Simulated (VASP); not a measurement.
# Se (Im-3m) in VASP: relaxation of cell and atoms with PBEsol

Aim: the relaxation of cell and atoms of Se with PBEsol.

Everything below comes from runs of VASP 6.6.1. Logs are shortened: lines on timing, memory, paths and dates and some standing lists are left out, and cuts for length are marked.

### Step 1. The cell of the first run

Symmetry: Im-3m, No. 229, cubic system. Conventional cell: a = 2.978 Å, b = 2.978 Å, c = 2.978 Å, α = 90.00°, β = 90.00°, γ = 90.00°. Se (site symmetry m-3m) has 14 Se at 2.58 to 2.98 Å within 3.4 Å.

This isn't the form of Se at room conditions, which is trigonal, of chains.

### Step 2. Relaxation of cell and atoms, PBEsol, target pressure 75 GPa, at which the enthalpy is minimised

File INCAR:

```
  PREC = Accurate
  ENCUT = 500
  EDIFF = 1E-7
  ISMEAR = 0
  SIGMA = 0.1
  LREAL = False
  LASPH = True
  NELM = 120
  ALGO = Normal
  ISIF = 3
  LWAVE = False
  LCHARG = False
  GGA = PS
  IBRION = 2
  NSW = 70
  EDIFFG = -0.004
  PSTRESS = 750.0
  GGA_COMPAT = False
  NELMIN = 4
```

File KPOINTS:

```
regular mesh
0
Gamma
  20 20 20
```

File POSCAR:

```
Se
1.0
   -1.4890258814      1.4890258814      1.4890258814
    1.4890258814     -1.4890258814      1.4890258814
    1.4890258814      1.4890258814     -1.4890258814
Se
1
Direct
    0.0000000000      0.0000000000      0.0000000000
```

Potentials or basis: VASP PAW PBE potentials, release 64 (Se).

On the command line:

```sh
$ cat potpaw_PBE.64/Se/POTCAR > POTCAR
$ mpirun -np 1 vasp_std > vasp.out
```

OUTCAR:

```text
PREC = Accurate
   ENCUT = 500
   EDIFF = 1E-7
   ISMEAR = 0
   LREAL = False
   LASPH = True
   NELM = 120
   ISIF = 3
   GGA = PS
   IBRION = 2
   NSW = 70
   EDIFFG = -0.004
   PSTRESS = 750.0
   NELMIN = 4

 ion  position               nearest neighbor table
   1  0.000  0.000  0.000-

  LATTYP: Found a body centered cubic cell.
 ALAT       =     2.9780517628

  Lattice vectors:

 A1 = (  -1.4890258814,   1.4890258814,   1.4890258814)
 A2 = (   1.4890258814,  -1.4890258814,   1.4890258814)
 A3 = (   1.4890258814,   1.4890258814,  -1.4890258814)

Analysis of symmetry for initial positions (statically):
=====================================================================
 Subroutine PRICEL returns:
 Original cell was already a primitive cell.

 Routine SETGRP: Setting up the symmetry group for a
 body centered cubic supercell.

 Subroutine GETGRP returns: Found 48 space group operations
 (whereof 48 operations were pure point group operations)
 out of a pool of 48 trial point group operations.

The static configuration has the point symmetry O_h .

Analysis of symmetry for dynamics (positions and initial velocities):
=====================================================================
 Subroutine PRICEL returns:
 Original cell was already a primitive cell.

 Routine SETGRP: Setting up the symmetry group for a
 body centered cubic supercell.

 Subroutine GETGRP returns: Found 48 space group operations
 (whereof 48 operations were pure point group operations)
 out of a pool of 48 trial point group operations.

The dynamic configuration has the point symmetry O_h .

 Subroutine INISYM returns: Found 48 space group operations
 (whereof 48 operations are pure point group operations),
 and found     1 'primitive' translations

----------------------------------------------------------------------------------------

                                     Primitive cell

  volume of cell :      13.2059

  direct lattice vectors                    reciprocal lattice vectors
    -1.489025881  1.489025881  1.489025881     0.000000000  0.335790000  0.335790000
[... 90 lines left out ...]
   ISIF   =      3    stress and relaxation
   ISYM   =      2    0-nonsym 1-usesym 2-fastsym
   POTIM  = 0.5000    time-step for ionic-motion
   TEBEG  =    0.0;   TEEND  =   0.0 temperature during run
   PSTRESS=  750.0 pullay stress
   NELECT =       6.0000    total number of electrons
   NUPDOWN=      -1.0000    fix difference up-down
   EMIN   =  10.00;   EMAX   =-10.00  energy-range for DOS
   EFERMI =   0.00;   METHOD = LEGACY
   ISMEAR =     0;   SIGMA  =   0.10  broadening in eV -4-tet -1-fermi 0-gaus
   EFERMI_NEDOS =   21; number of points for ismear=-14 and -15
   IALGO  =     38    algorithm
   IMIX   =      4    mixing-type and parameters
     AMIX     =   0.40;   BMIX     =  1.00
     AMIX_MAG =   1.60;   BMIX_MAG =  1.00
  volume/ion in A,a.u.               =      13.21        89.12
  Fermi-wavevector in a.u.,A,eV,Ry     =   1.258548  2.378310 21.550843  1.583942
  Thomas-Fermi vector in A             =   2.392152
   LORBIT       =      0    0 simple, 1 ext, 2 COOP (PROOUT), +10 PAW based schemes
   GGA     = PS    functional components
   LHFCALC =     F    Hartree Fock is set to
   AEXX    =    0.0000 exact exchange contribution
   IVDW    =     0    specifies the selected vdW correction
   LEPSILON=     F    determine dielectric tensor
   LRPA    =     F    only Hartree local field effects (RPA)
 conjugate gradient relaxation of ions
 non-spin polarized calculation
 Gauss-broadening in eV      SIGMA  =   0.10
  energy-cutoff  :      500.00
  volume of cell :       13.21
 maximum number of plane-waves:       370
   NGX =  9   NGY =  9   NGZ =  9

--------------------------------------- Ionic step        1  -------------------------------------------

 number of electron       6.0000000 magnetization

 Free energy of the ion-electron system (eV)
  ---------------------------------------------------
  ext. energy  EPLUGINS =         0.00000000
  ---------------------------------------------------
  free energy    TOTEN  =        -2.36788851 eV

  energy without entropy =       -2.36367287  energy(sigma->0) =       -2.36578069

------------------------ aborting loop because EDIFF is reached ----------------------------------------

  FORCE on cell =-STRESS in cart. coord.  units (eV):
  Direction    XX          YY          ZZ          XY          YZ          ZX
  --------------------------------------------------------------------------------------
  -------------------------------------------------------------------------------------
  Total        6.2701204      6.2701204      6.2701204      0.0000000     -0.0000000      0.0000000
  in kB      760.7110581    760.7110581    760.7110581      0.0000000     -0.0000000      0.0000000
  external PRESSURE =      10.7110581 kB  Pullay stress =     750.0000000 kB
[... 61 lines left out ...]
--------------------------------------- Ionic step        3  -------------------------------------------

 number of electron       6.0000000 magnetization

 Free energy of the ion-electron system (eV)
  ---------------------------------------------------
  ext. energy  EPLUGINS =         0.00000000
  ---------------------------------------------------
  free energy    TOTEN  =        -2.38628212 eV

  energy without entropy =       -2.38207003  energy(sigma->0) =       -2.38417608

 E-fermi :  11.8271     XC(G=0): -12.7372

 val. band max:       11.8218709432   @ k =   0.5000   0.5000   0.0500
 cond. band min:      11.8463713237   @ k =  -0.2000   0.3000   0.0500
 fundamental gap:      0.0245003805
 Fermi energy:        11.8270665604

 k-point     1 :       0.0000    0.0000    0.0000
  band No.  band energies     occupation
      1      -9.3734      2.00000
      2      17.6470      0.00000
      3      17.6470      0.00000
      4      17.6470      0.00000
      5      25.2864      0.00000
      6      25.2864      0.00000
      7      25.2864      0.00000
[... 221 lines left out ...]
 k-point    24 :       0.2500    0.1000    0.0000
  band No.  band energies     occupation
      1      -6.2299      2.00000
      2       7.1026      2.00000
      3      11.9445      0.09680
      4      14.9969      0.00000
      5      21.1235      0.00000
      6      22.8045      0.00000
      7      27.0455      0.00000

 [... further k-points ...]

------------------------ aborting loop because EDIFF is reached ----------------------------------------

  FORCE on cell =-STRESS in cart. coord.  units (eV):
  Direction    XX          YY          ZZ          XY          YZ          ZX
  --------------------------------------------------------------------------------------
  -------------------------------------------------------------------------------------
  Total        6.2004573      6.2004573      6.2004573     -0.0000000     -0.0000000     -0.0000000
  in kB      750.0432291    750.0432291    750.0432291     -0.0000000     -0.0000000     -0.0000000
  external PRESSURE =       0.0432291 kB  Pullay stress =     750.0000000 kB
[... 20 lines left out ...]
  energy  without entropy=       -2.3820700298  energy(sigma->0) =       -2.38417608

  enthalpy is  TOTEN    =         3.8138177929 eV   P V=        6.2000999157

 reached required accuracy - stopping structural energy minimisation
```

OSZICAR:

```text
N       E                     dE             d eps       ncg     rms          rms(c)
DAV:   1     0.978590806971E+01    0.97859E+01   -0.32059E+03  3647   0.747E+02
DAV:   2    -0.226109754529E+01   -0.12047E+02   -0.11624E+02  5061   0.831E+01
DAV:   3    -0.237729483924E+01   -0.11620E+00   -0.11562E+00  4221   0.926E+00
[... 17 lines left out ...]
DAV:   1    -0.238728497929E+01    0.58627E-01   -0.33644E-02  3724   0.128E+00    0.223E-01
DAV:   2    -0.238656725999E+01    0.71772E-03   -0.56852E-04  3955   0.216E-01    0.123E-01
DAV:   3    -0.238628089746E+01    0.28636E-03   -0.69021E-04  3780   0.176E-01    0.266E-02
DAV:   4    -0.238628207437E+01   -0.11769E-05   -0.21433E-06  4081   0.180E-02    0.560E-03
DAV:   5    -0.238628212276E+01   -0.48384E-07   -0.29815E-07  4613   0.389E-03
   3 F= 0.38138178E+01 E0= 0.38159238E+01  d E =-.128733E-03
```

It took 64 s on 1 thread of Intel Xeon 8481C, shared host; peak memory 0.14 GiB.

What came out:

```
Free energy                                                : -2.3863 eV
Relaxed volume                                             : 13.24 Å³/atom
Relaxed cell                                               : a = 2.582 Å, b = 2.582 Å, c = 2.582 Å, α = 109.47°, β = 109.47°, γ = 109.47°
Space group after relaxing (to 0.1 Å)                      : Im-3m (No. 229)
Energy change on relaxing (the run minimises the enthalpy) : -18.4 meV/atom
Ionic steps                                                : 3
Pressure after relaxing                                    : 75.0 GPa
Band gap on the k mesh                                     : zero (bands 3 and 4 overlap by 12.61 eV)
```

The path:
| step | energy change (eV) | largest force (eV/Å) | pressure (GPa) | volume (Å³) |
| --- | --- | --- | --- | --- |
| 1 | 0.0000 | 0.0000 | 76.07 | 13.21 |
| 2 | -0.0780 | 0.0000 | 71.52 | 13.38 |
| 3 | -0.0184 | 0.0000 | 75.00 | 13.24 |

Final structure:
```xyz
1
Lattice="-1.4905 1.4905 1.4905 1.4905 -1.4905 1.4905 1.4905 1.4905 -1.4905" Properties=species:S:1:pos:R:3 pbc="T T T"
Se    0.0000    0.0000    0.0000
```

Caveat: the cell is relaxed towards a set pressure, so the run minimises the enthalpy, not the energy; the PAW data sets were made with another functional, which shifts forces and pressure a little.

The gap in the log of VASP goes by the Fermi energy; the results here count the filled bands.